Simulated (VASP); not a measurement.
A run of VASP 6.6.1 is set up as follows.

The input INCAR:

```
PREC = Accurate
ENCUT = 600
EDIFF = 1E-8
ISMEAR = 0
SIGMA = 0.01
LREAL = False
LASPH = True
NELM = 60
ALGO = Normal
ISIF = 3
LWAVE = False
LCHARG = True
METAGGA = R2SCAN
LMIXTAU = True
IBRION = 6
NFREE = 2
POTIM = 0.015
NSW = 1
```

KPOINTS

```
Automatic mesh
0
Gamma
  10 10 10
```

POSCAR

```
MgO
1.0
    0.0000000000      2.0861972156      2.0861972156
    2.0861972156      0.0000000000      2.0861972156
    2.0861972156      2.0861972156      0.0000000000
Mg O
1 1
Direct
    0.0000000000      0.0000000000      0.0000000000
    0.5000000000      0.5000000000      0.5000000000
```

Potentials or basis: VASP PAW PBE potentials, release 64 (Mg, O).

Launch:

```sh
$ cat potpaw_PBE.64/Mg/POTCAR potpaw_PBE.64/O/POTCAR > POTCAR
$ mpirun -np 1 vasp_std > vasp.out
```

(1) Estimate the elastic constants C11, C12, C44.

(2) Estimate the Voigt bulk modulus.

(3) Estimate the highest phonon frequency at Γ, LO-TO splitting left out.

Answers

(1) 345, 100, 162 GPa.

(2) 182 GPa.

(3) 423 cm⁻¹.

Note on the elastic constants: the cell is under a pressure of 2.6 GPa, the mean of the first three numbers on OUTCAR's first "in kB" line. By convention, VASP's IBRION = 6 tables give the curvature of the energy in logarithmic strain, while the moduli and stability follow from the slopes of stress against strain. In a stressed cell the two differ by the pressure in the nine constants of the upper-left block (C11, C12, …, C33). So 2.6 GPa was added to those nine, and the others, such as C44, are unchanged. That makes C11 345 GPa in place of 343, and the Voigt bulk modulus 182 GPa in place of 179.

Caveat: the cell is under stress, which shifts elastic constants; the PAW data sets were made with another functional, which shifts forces and pressure a little.

Cost: the r2SCAN elastic-constant run behind this (2 atoms in its input) took 8.6 min on one MPI rank of Intel Xeon 6975P-C (Granite Rapids). The host was shared with other jobs.
